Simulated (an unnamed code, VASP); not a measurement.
## Two plane-wave programs on ZrCl5

The input INCAR:

```
ALGO = Normal
EDIFF = 1E-6
EDIFFG = -0.04
ENCUT = 600
GGA = PE
IBRION = 2
ISIF = 3
ISMEAR = 0
LASPH = True
LCHARG = False
LREAL = False
LWAVE = False
NELM = 60
NSW = 90
PREC = Accurate
SIGMA = 0.1
```

File KPOINTS:

```
k-points
0
Gamma
  4 4 4
```

POSCAR

```
ZrCl5
1.0
    5.5587862600      0.0000000000      0.0000000000
    0.0000000000      5.5587862600      0.0000000000
    0.0000000000      0.0000000000      5.5587862600
Zr Cl
1 5
Direct
    0.0000000000      0.0000000000      0.0000000000
    0.7828246000      0.7828246000      0.7828246000
    0.2171754000      0.2171754000      0.7828246000
    0.2171754000      0.7828246000      0.2171754000
    0.7828246000      0.2171754000      0.2171754000
    0.5000000000      0.5000000000      0.5000000000
```

Input for the unnamed code:

```yaml
crystal:
  lattice:
    - [5.55878626, 0.0, 0.0]
    - [0.0, 5.55878626, 0.0]
    - [0.0, 0.0, 5.55878626]
  atoms:
    - { symbol: Zr, position: [0.0, 0.0, 0.0] }
    - { symbol: Cl, position: [0.7828246, 0.7828246, 0.7828246] }
    - { symbol: Cl, position: [0.2171754, 0.2171754, 0.7828246] }
    - { symbol: Cl, position: [0.2171754, 0.7828246, 0.2171754] }
    - { symbol: Cl, position: [0.7828246, 0.2171754, 0.2171754] }
    - { symbol: Cl, position: [0.5, 0.5, 0.5] }
basis:
  ecutwfc: 420
kpoints:
  mp_grid: { grid: [4, 4, 4] }
hamiltonian:
  xc: pbe
scf:
  occupations: { method: gaussian, width: 0.1 }
  lower_state_search: "off"
output:
  forces: true
  stress: true
  eigenvalues: true
relax:
  adjacent_minimum: "off"
  f_tol: 0.04
  max_steps: 70
  cell: { stress_tol: 0.4 }
```

Alike in both runs: task relaxation of cell and atoms; functional PBE; k mesh 4 × 4 × 4; occupations gaussian, width 0.1 eV; no spin polarisation.

|  | VASP | unnamed code |
| --- | --- | --- |
| version | VASP 6.6.1 | unnamed code |
| potentials or method | VASP PAW PBE potentials, release 64 (Zr_sv, Cl), cutoff 600 eV | scalar-relativistic, plane waves, PAW |
| valence electrons in the cell | 47 | 47 |

```tsv
	VASP	unnamed code	unnamed code less VASP
relaxed volume (Å³/atom)	49.00	49.45	+0.451
relaxed length of the cell vector where the two differ most in proportion (Å)	6.649	6.670	+0.0203
```

Noted on VASP's run: the volume moved by over 15 %.

How long it took:

- unnamed code: 34 s of wall time on 1 thread of an Intel Xeon Platinum 8581C (Emerald Rapids), started by `dft run input.yaml --threads 1 --pin off --max-ram 2560MiB --backend cpu --events-out ev --progress --plain --runs-dir out`.

Each run was timed once on a host shared with other jobs, which can slow it. The unnamed code's time covers its whole relaxation, of 9 steps. The unnamed code was a development build.
